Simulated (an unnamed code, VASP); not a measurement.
**Y2Si in VASP and in the unnamed code**

```xyz
6
Lattice="0.0000 4.2839 4.2839 4.2839 0.0000 4.2839 4.2839 4.2839 0.0000" Properties=species:S:1:pos:R:3 pbc="T T T"
Y     1.0710    1.0710    1.0710
Y     1.0710    3.2130    3.2130
Y     3.2130    3.2130    1.0710
Y     3.2130    1.0710    3.2130
Si    4.2839    4.2839    4.2839
Si    6.4259    6.4259    6.4259
```

Alike in both runs: functional PBE; k mesh 8 × 8 × 8; occupations gaussian, width 0.1 eV; no spin polarisation.

The unnamed code relaxed the structure, and its values are those at the end. VASP's run is a single point on that final structure, the one shown.

```csv
,VASP,unnamed code
version,VASP 6.6.1,unnamed code
potentials or method,"VASP PAW PBE potentials, release 64 (Y_sv, Si)","scalar-relativistic, plane waves, PAW"
plane-wave cutoff (eV),520,420
valence electrons in the cell,52,52
```

```tsv
	VASP	unnamed code	unnamed code less VASP
gap on the k mesh at the Fermi level (eV)	none	none	-
pressure (GPa)	-0.1	0.0	+0.06
```

A gap of «none» marks a metal or a gap that the smearing closes. The functional is the same, so the differences come from potentials, cutoffs and numerics.

Cost of the runs:

- unnamed code: 15 s of wall time on 1 thread of an Intel Xeon 6975P-C (Granite Rapids), started by `dft run input.yaml --threads 1 --pin off --max-ram 2560MiB --backend cpu --events-out ev --progress --plain --runs-dir out`.

Each run was timed once on a shared host, so it is rough. The unnamed code's time covers its whole relaxation, of 3 steps. The unnamed code was a development build.
